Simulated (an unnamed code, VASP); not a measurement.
# One calculation of Br, two programs

The input INCAR:

```
PREC     = Accurate       # precision mode
ENCUT    = 600            # plane-wave cutoff, eV
EDIFF    = 1E-7           # SCF threshold, eV
ISMEAR   = 0              # smearing method
SIGMA    = 0.1            # smearing width, eV
LREAL    = False          # projectors in reciprocal space
LASPH    = True           # aspherical terms in the spheres
NELM     = 60             # most SCF steps
ALGO     = Normal         # electronic algorithm
ISIF     = 3              # what is computed and relaxed
LWAVE    = False          # write WAVECAR
LCHARG   = False          # write CHGCAR
GGA      = PE             # functional
IBRION   = 2              # ionic algorithm
NSW      = 90             # ionic steps
EDIFFG   = -0.04          # ionic threshold
```

Contents of KPOINTS:

```
regular mesh
0
Gamma
  6 6 6
```

POSCAR

```
Br
1.0
    2.8539478557      1.6477275627      5.5651106308
   -2.8539478557      1.6477275627      5.5651106308
    0.0000000000     -3.2954551255      5.5651106308
Br
4
Direct
    0.1511154192      0.1511154192      0.1511154192
    0.8488845808      0.8488845808      0.8488845808
    0.5000000000      0.5000000000      0.5000000000
    0.0000000000      0.0000000000      0.0000000000
```

Input for the unnamed code:

```yaml
crystal:
  lattice:
    - [2.8539478557, 1.6477275627, 5.5651106308]
    - [-2.8539478557, 1.6477275627, 5.5651106308]
    - [0.0, -3.2954551255, 5.5651106308]
  atoms:
    - { symbol: Br, position: [0.1511154192, 0.1511154192, 0.1511154192] }
    - { symbol: Br, position: [0.8488845808, 0.8488845808, 0.8488845808] }
    - { symbol: Br, position: [0.5, 0.5, 0.5] }
    - { symbol: Br, position: [0.0, 0.0, 0.0] }
basis:
  ecutwfc: 420
kpoints:
  mp_grid: { grid: [6, 6, 6] }
hamiltonian:
  xc: pbe
scf:
  occupations: { method: gaussian, width: 0.1 }
  lower_state_search: "off"
output:
  forces: true
  stress: true
  eigenvalues: true
relax:
  adjacent_minimum: "off"
  f_tol: 0.04
  max_steps: 70
  cell: { stress_tol: 0.4 }
```

Alike in both runs: task relaxation of cell and atoms; functional PBE; k mesh 6 × 6 × 6; occupations gaussian, width 0.1 eV; no spin polarisation.

|  | VASP | unnamed code |
| --- | --- | --- |
| version | VASP 6.6.1 | unnamed code |
| potentials or method | VASP PAW PBE potentials, release 64 (Br) | scalar-relativistic, plane waves, PAW |
| plane-wave cutoff (eV) | 600 | 420 |
| valence electrons in the cell | 28 | 28 |

```tsv
	VASP	unnamed code	unnamed code less VASP
gap on the k mesh at the Fermi level, each at its own relaxed structure (eV)	none	none	-
relaxed volume (Å³/atom)	39.26	39.26	0.000
relaxed length of the cell vector where the two differ most in proportion (Å)	6.468	6.468	0.0000
```

A gap of «none» marks a metal or a gap that the smearing closes.

Noted on VASP's run: the relaxation stopped at its first step, so nothing moved.

How long it took:

- unnamed code: 11 s of wall time on 1 thread of an Arm Neoverse V2, started by `dft run input.yaml --threads 1 --pin off --max-ram 2560MiB --backend cpu --events-out ev --progress --plain --runs-dir out`.

Each time is that of a single run on a host shared with other jobs, which can slow it. The unnamed code's time covers its whole relaxation, of 2 steps. The unnamed code was a development build. These times show the scale of the cost.
